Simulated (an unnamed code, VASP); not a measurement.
# W: VASP beside the unnamed code

```
CELL_PARAMETERS angstrom
5.03204 0.00000 0.00000
0.00000 5.03204 0.00000
0.00000 0.00000 5.03204
ATOMIC_POSITIONS crystal
W 0.00000 0.00000 0.01987
W 0.50000 0.50000 0.50000
W 0.00000 0.50000 0.25000
W 0.00000 0.50000 0.75000
W 0.25000 0.00000 0.50000
W 0.75000 0.00000 0.50000
W 0.50000 0.75000 0.00000
W 0.50000 0.25000 0.00000
```

Alike in both runs: task single point; functional PBEsol; k mesh 8 × 8 × 8; occupations gaussian, width 0.15 eV; no spin polarisation.

|  | VASP | unnamed code |
| --- | --- | --- |
| version | VASP 6.6.1 | unnamed code |
| potentials or method | VASP PAW PBE potentials, release 64 (W_sv) | scalar-relativistic, plane waves, PAW |
| plane-wave cutoff (eV) | 520 | 420 |
| valence electrons in the cell | 112 | 112 |

VASP gave:

* gap on the k mesh at the Fermi level (eV): none
* pressure (GPa): 1.1
* traceless stress, the component that is largest in VASP (GPa): 0.15
* rms of the force components (eV/Å): 0.433

Q: What did the unnamed code give for the same quantities?

A: gap on the k mesh at the Fermi level (eV): none; pressure (GPa): 0.3; traceless stress, the component that is largest in VASP (GPa): 0.15; rms of the force components (eV/Å): 0.429.

VASP's potentials were made for PBE, not for PBEsol. Atom by atom the forces differ by 0.004 eV/Å (rms over components). A gap of «none» marks a metal or a gap that the smearing closes.

Spin-orbit coupling is off throughout.

How long it took:

- unnamed code: 74 s of wall time on 2 threads of an Intel Xeon at 2.5 GHz (Skylake/Cascade Lake), started by `dft run input.yaml --threads 2 --pin off --max-ram 5120MiB --backend cpu --events-out ev --progress --plain --runs-dir out`.

Each time is that of a single run on a host shared with other jobs, which can slow it. A run may also have computed things that aren't shown. The unnamed code was a development build. These times show the scale of the cost.
